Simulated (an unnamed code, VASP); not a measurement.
## BaPtPbSe3 in VASP and in the unnamed code

```
CELL_PARAMETERS angstrom
4.31809 0.00000 0.00000
-2.15904 3.73957 0.00000
0.00000 0.00000 10.16039
ATOMIC_POSITIONS crystal
Ba 0.33333 0.66667 0.63618
Pt 0.66667 0.33333 0.34760
Pb 0.00000 0.00000 0.01862
Se 0.66667 0.33333 0.84064
Se 0.33333 0.66667 0.22439
Se 0.00000 0.00000 0.43257
```

Change from the starting cell: species swapped into the LiGeSbTe3 type (P3m1, No. 156).

Alike in both runs: functional PBE; k mesh 3 × 3 × 1; occupations gaussian, width 0.15 eV; no spin polarisation.

The unnamed code relaxed the structure, and its values are those at the end. VASP's run is a single point on that final structure, the one shown.

```csv
,VASP,unnamed code
version,VASP 6.6.1,unnamed code
potentials or method,"VASP PAW PBE potentials, release 64 (Ba_sv, Pt, Pb_d, Se)","scalar-relativistic, plane waves, PAW"
plane-wave cutoff (eV),500,420
valence electrons in the cell,52,90
```

|  | VASP | unnamed code | unnamed code less VASP |
| --- | --- | --- | --- |
| gap on the k mesh at the Fermi level (eV) | none | none | - |
| pressure (GPa) | 0.3 | 0.1 | -0.27 |
| rms of the force components (eV/Å) | 0.033 | 0.012 | -0.0203 |

A gap of «none» marks a metal or a gap that the smearing closes. With one functional, cell and mesh, what is left measures potentials, basis and numerics. VASP's potentials hold 52 valence electrons a cell and the unnamed code's 90, so a difference there can come from the potentials and not from the codes.

The k mesh is coarse, so the values compare programs but aren't converged. Spin-orbit coupling is off throughout.

Time and hardware:

|  | VASP | unnamed code |
| --- | --- | --- |
| wall time | not given | 45 s |
| run on | 1 core | 1 thread |
| processor | Intel Xeon 8259CL | AMD EPYC 7R43 (Zen 3) |
| launch command | `mpirun -np 1 vasp_std > vasp.out` | `dft run input.yaml --threads 1 --pin off --max-ram 2560MiB --backend cpu --events-out ev --progress --plain --runs-dir out` |

Each time is that of a single run on a shared host, so it is rough. The unnamed code's time covers its whole relaxation, of 9 steps. The unnamed code was a development build. These times show the scale of the cost.
